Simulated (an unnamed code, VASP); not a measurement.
One calculation of MgSe, two programs

```
Mg Se
1.0
     0.00000    2.90641    2.90641
     2.90641    0.00000    2.90641
     2.90641    2.90641    0.00000
Mg Se
1 1
Cartesian
  0.0000 0.0000 0.0000
  1.4532 1.4532 1.4532
```

Alike in both runs: task single point; functional LDA; k mesh 6 × 6 × 6; no spin polarisation.

|  | VASP | unnamed code |
| --- | --- | --- |
| version | VASP 6.6.1 | unnamed code |
| potentials or method | VASP PAW LDA potentials, release 64 (Mg, Se), cutoff 600 eV | scalar-relativistic, plane waves, PAW |
| occupations | gaussian, width 0.01 eV | fixed |
| valence electrons in the cell | 8 | 26 |

VASP gave:

* gap on the k mesh at the Fermi level (eV): 2.70
* least direct gap on the mesh (eV): 2.70
* pressure (GPa): 1.5

Q: Estimate the unnamed code's values.

A: gap on the k mesh at the Fermi level (eV): 2.68; least direct gap on the mesh (eV): 2.68; pressure (GPa): 1.6.

The unnamed code warns that its potentials were made for another functional, while VASP's fit it. LDA's correlation is that of Perdew and Zunger in VASP and of Perdew and Wang (1992) in the unnamed code. VASP's potentials hold 8 valence electrons a cell and the unnamed code's 26, so a difference there can come from the potentials and not from the codes.

How long it took:

|  | VASP | unnamed code |
| --- | --- | --- |
| wall time | not given | 0.82 s |
| run on | 1 core | 4 threads |
| processor | AMD EPYC 7R43 (Zen 3) | Intel Xeon Platinum 8488C (Sapphire Rapids) |
| launch command | `mpirun -np 1 vasp_std > vasp.out` | `dft run input.yaml --threads 4 --pin off --max-ram 10240MiB --backend cpu --events-out ev --progress --plain --runs-dir out` |

Each time is that of a single run on a host shared with other jobs, which can slow it. A run may also have computed things that aren't shown. The unnamed code was a development build. These times show the scale of the cost.
